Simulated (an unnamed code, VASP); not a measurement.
# Two plane-wave programs on TiSi

```
Ti Si
1.0
     1.80959   -2.09513   -0.00546
     1.83089    2.11340   -0.00302
    -0.00888    0.00219    3.77883
Ti Si
1 1
Direct
  0.49143 0.50299 0.98474
  0.96670 0.99251 0.49979
```

Change from the starting cell: ecut displaced: 600 eV.

Alike in both runs: task single point; functional PBEsol; k mesh 10 × 10 × 8; occupations gaussian, width 0.1 eV; no spin polarisation.

|  | VASP | unnamed code |
| --- | --- | --- |
| version | VASP 6.6.1 | unnamed code |
| potentials or method | VASP PAW PBE potentials, release 64 (Ti_sv, Si), cutoff 520 eV | scalar-relativistic, plane waves, PAW |
| valence electrons in the cell | 16 | 16 |

```csv
,VASP,unnamed code,unnamed code less VASP
gap on the k mesh at the Fermi level (eV),none,none,-
pressure (GPa),-2.5,-2.5,-0.06
"traceless stress, the component that is largest in VASP (GPa)",1.36,1.30,-0.063
rms of the force components (eV/Å),0.354,0.353,-0.0012
```

VASP's potentials were made for PBE, not for PBEsol. Atom by atom the forces differ by 0.001 eV/Å (rms over components). A gap of «none» marks a metal or a gap that the smearing closes. With one functional, cell and mesh, what is left measures potentials, basis and numerics.
